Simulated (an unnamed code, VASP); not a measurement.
## Two plane-wave programs on GaP

INCAR

```
PREC     = Accurate       # precision mode
ENCUT    = 520            # plane-wave cutoff, eV
EDIFF    = 1E-7           # SCF threshold, eV
ISMEAR   = 0              # smearing method
SIGMA    = 0.05           # smearing width, eV
LREAL    = False          # projectors in reciprocal space
LASPH    = True           # aspherical terms in the spheres
NELM     = 80             # most SCF steps
ALGO     = Normal         # electronic algorithm
ISIF     = 2              # what is computed and relaxed
LWAVE    = False          # write WAVECAR
LCHARG   = True           # write CHGCAR
GGA      = PS             # functional
LELF     = True           # ELF
LVHAR    = True         
NBANDS   = 16             # bands
```

KPOINTS

```
Automatic mesh
0
Gamma
  10 10 10
```

Contents of POSCAR:

```
GaP
1.0
    0.0000000000      2.7192436765      2.7192436765
    2.7192436765      0.0000000000      2.7192436765
    2.7192436765      2.7192436765      0.0000000000
Ga P
1 1
Direct
    0.0000000000      0.0000000000      0.0000000000
    0.7352900274      0.7647099726      0.7647099726
```

Input for the unnamed code:

```yaml
crystal:
  lattice:
    - [0.0, 2.7192436765, 2.7192436765]
    - [2.7192436765, 0.0, 2.7192436765]
    - [2.7192436765, 2.7192436765, 0.0]
  atoms:
    - { symbol: Ga, position: [0.0, 0.0, 0.0] }
    - { symbol: P, position: [0.7352900274, 0.7647099726, 0.7647099726] }
basis:
  ecutwfc: 420
  ecutrho_ratio: 4
kpoints:
  mp_grid: { grid: [10, 10, 10] }
hamiltonian:
  xc: pbesol
scf:
  occupations: { method: gaussian, width: 0.05 }
output:
  forces: true
  stress: true
  eigenvalues: true
```

Alike in both runs: task single point; functional PBEsol; k mesh 10 × 10 × 10; occupations gaussian, width 0.05 eV; no spin polarisation.

```csv
,VASP,unnamed code
version,VASP 6.6.1,unnamed code
potentials or method,"VASP PAW PBE potentials, release 64 (Ga_d, P), cutoff 520 eV","scalar-relativistic, plane waves, PAW"
valence electrons in the cell,18,18
```

The unnamed code gave:

```
gap on the k mesh at the Fermi level (eV)                     : 1.15
least direct gap on the mesh (eV)                             : 1.57
pressure (GPa)                                                : 0.2
traceless stress, the component that is largest in VASP (GPa) : 2.47
rms of the force components (eV/Å)                            : 0.462
```

Q: What did VASP give for the same quantities?

A: gap on the k mesh at the Fermi level (eV): 1.15; least direct gap on the mesh (eV): 1.58; pressure (GPa): 0.2; traceless stress, the component that is largest in VASP (GPa): 2.43; rms of the force components (eV/Å): 0.458.

VASP's potentials were made for PBE, not for PBEsol. Atom by atom the forces differ by 0.004 eV/Å (rms over components). With one functional, cell and mesh, what is left measures potentials, basis and numerics.
